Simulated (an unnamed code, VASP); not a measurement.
Hf3SnS4: VASP beside the unnamed code

Contents of INCAR:

```
  ALGO = Normal
  EDIFF = 1E-7
  EDIFFG = -0.08
  ENCUT = 500
  GGA = PE
  GGA_COMPAT = F
  IBRION = 2
  ISIF = 3
  ISMEAR = 0
  LASPH = T
  LCHARG = F
  LREAL = F
  LWAVE = F
  NELM = 120
  NELMIN = 4
  NSW = 36
  PREC = Accurate
  SIGMA = 0.15
```

File KPOINTS:

```
k-points
0
Gamma
  3 3 2
```

File POSCAR:

```
Hf3SnS4
1.0
    5.0694700300      0.0000000000      0.0000000000
    0.0000000000      5.0694700300      0.0000000000
    0.0000000000      0.0000000000      7.5611872000
Hf Sn S
3 1 4
Direct
    0.0000000000      0.5000000000      0.5000000000
    0.5000000000      0.0000000000      0.5000000000
    0.0000000000      0.0000000000      0.5000000000
    0.0000000000      0.0000000000      0.0000000000
    0.0000000000      0.5000000000      0.7619659900
    0.5000000000      0.0000000000      0.7619659900
    0.0000000000      0.5000000000      0.2380340100
    0.5000000000      0.0000000000      0.2380340100
```

Input for the unnamed code:

```yaml
crystal:
  lattice:
    - [5.06947003, 0.0, 0.0]
    - [0.0, 5.06947003, 0.0]
    - [0.0, 0.0, 7.5611872]
  atoms:
    - { symbol: Hf, position: [0.0, 0.5, 0.5] }
    - { symbol: Hf, position: [0.5, 0.0, 0.5] }
    - { symbol: Hf, position: [0.0, 0.0, 0.5] }
    - { symbol: Sn, position: [0.0, 0.0, 0.0] }
    - { symbol: S, position: [0.0, 0.5, 0.76196599] }
    - { symbol: S, position: [0.5, 0.0, 0.76196599] }
    - { symbol: S, position: [0.0, 0.5, 0.23803401] }
    - { symbol: S, position: [0.5, 0.0, 0.23803401] }
basis:
  ecutwfc: 420
kpoints:
  mp_grid: { grid: [3, 3, 2] }
hamiltonian:
  xc: pbe
scf:
  occupations: { method: gaussian, width: 0.15 }
  lower_state_search: "off"
output:
  forces: true
  stress: true
  eigenvalues: true
relax:
  adjacent_minimum: "off"
  f_tol: 0.08
  max_steps: 16
  cell: { stress_tol: 0.8 }
```

Alike in both runs: task relaxation of cell and atoms; functional PBE; k mesh 3 × 3 × 2; occupations gaussian, width 0.15 eV; no spin polarisation.

|  | VASP | unnamed code |
| --- | --- | --- |
| version | VASP 6.6.1 | unnamed code |
| potentials or method | VASP PAW PBE potentials, release 64 (Hf_pv, Sn_d, S), cutoff 500 eV | scalar-relativistic, plane waves, PAW |
| valence electrons in the cell | 68 | 116 |

```csv
,VASP,unnamed code,unnamed code less VASP
"gap on the k mesh at the Fermi level, each at its own relaxed structure (eV)",none,none,-
relaxed volume (Å³/atom),30.71,30.66,-0.050
relaxed length of the cell vector where the two differ most in proportion (Å),5.500,5.494,-0.0059
```

A gap of «none» marks a metal or a gap that the smearing closes. VASP's potentials hold 68 valence electrons a cell and the unnamed code's 116, so a difference there can come from the potentials and not from the codes.

The k mesh is coarse, so the values compare programs but aren't converged. Neither program's run includes spin-orbit coupling. Noted on VASP's run: the volume moved by over 15 %.

How long it took:

|  | VASP | unnamed code |
| --- | --- | --- |
| wall time | not given | 37 s |
| run on | 1 core | 1 thread |
| processor | Intel Xeon 8259CL | Intel Xeon at 2.7 GHz |
| launch command | `mpirun -np 1 vasp_std > vasp.out` | `dft run input.yaml --threads 1 --pin off --max-ram 2560MiB --backend cpu --events-out ev --progress --plain --runs-dir out` |

Each run was timed once on a shared host, so it is rough. The unnamed code's time covers its whole relaxation, of 5 steps. The unnamed code was a development build. These times show the scale of the cost.
